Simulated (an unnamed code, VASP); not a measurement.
## One calculation of GaBSb2, two programs

```
B Sb Ga
1.0
     3.99420    0.00000    0.00000
     0.00000    3.99420    0.00000
     0.00000    0.00000    5.80038
B Sb Ga
1 2 1
Cartesian
  0.0000 0.0000 0.0000
  0.0000 1.9971 1.2604
  1.9971 0.0000 4.5400
  1.9971 1.9971 2.9002
```

Alike in both runs: task single point; functional r2SCAN; k mesh 6 × 6 × 4; occupations fermi-dirac, width 0.02 eV; no spin polarisation.

|  | VASP | unnamed code |
| --- | --- | --- |
| version | VASP 6.6.1 | unnamed code |
| potentials or method | VASP PAW PBE potentials, release 64 (B, Sb, Ga_d) | plane waves, PAW |
| plane-wave cutoff (eV) | 550 | 500 |
| valence electrons in the cell | 26 | 46 |

The unnamed code gave:

```
pressure (GPa)                     : 0.0
rms of the force components (eV/Å) : 0.000
```

Problem. Which values does VASP return?

Solution. Pressure (GPa): 0.2; rms of the force components (eV/Å): 0.007.

VASP's potentials were made for PBE, not for r2SCAN. VASP's potentials hold 26 valence electrons a cell and the unnamed code's 46, so a difference there can come from the potentials and not from the codes.

Spin-orbit coupling is off throughout.

How long it took:

- unnamed code: 19 s of wall time on 2 threads (processor not recorded), started by `dft run input.yaml --threads 2 --pin off --max-ram 2211MiB --backend cpu --events-out ev --progress --plain --runs-dir out`.

Each time is that of a single run on a host shared with other jobs, which can slow it. A time includes anything else that the run computed. The unnamed code was a development build.
